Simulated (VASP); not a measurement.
Write the native input for VASP 6.6.1 that does the following.

```
Task                   : single point
Functional             : PBEsol
Potentials or basis    : VASP PAW PBE potentials, release 64 (S, Mo_sv)
Cutoff                 : 400 eV
k mesh                 : 12 × 12 × 1
Occupations            : gaussian, width 0.02 eV
Spin                   : no spin polarisation
Dipole correction      : yes
Further INCAR settings : ALGO = Normal; EDIFF = 1e-06; NBANDS = 20; NELMDL = -8
```

The structure of MoS2 lies in POSCAR:

```
MoS2
1.0
    3.1406647918      0.0000000003      0.0000000000
   -1.5703323962      2.7198954944      0.0000000000
    0.0000000000      0.0000000000     30.0508232055
S Mo
2 1
Direct
    0.3333333333      0.6666666667      0.3849113206
    0.3333333333      0.6666666667      0.4886362368
    0.6666666667      0.3333333333      0.4367737787
```

The input as run:

INCAR

```
SYSTEM = MoS2
ALGO = Normal
DIPOL = 0.5 0.5 0.437
EDIFF = 1E-6
ENCUT = 400
GGA = PS
GGA_COMPAT = .FALSE.
IDIPOL = 3
ISIF = 2
ISMEAR = 0
LASPH = .TRUE.
LCHARG = .FALSE.
LDIPOL = .TRUE.
LREAL = .FALSE.
LWAVE = .FALSE.
NBANDS = 20
NELM = 120
NELMDL = -8
PREC = Accurate
SIGMA = 0.02
```

KPOINTS

```
k-points
0
G
  12 12 1
  0 0 0
```

Potentials or basis: VASP PAW PBE potentials, release 64 (S, Mo_sv).

Launch:

```console
$ cat potpaw_PBE.64/S/POTCAR potpaw_PBE.64/Mo_sv/POTCAR > POTCAR
$ mpirun -np 1 vasp_std > vasp.out
```

It gave:

```yaml
Band_gap_on_the_k_mesh: 1.81 eV
```

Run time: 2.5 min on 1 thread of Intel Xeon 8481C, with other jobs on the host, peak memory 0.28 GiB.
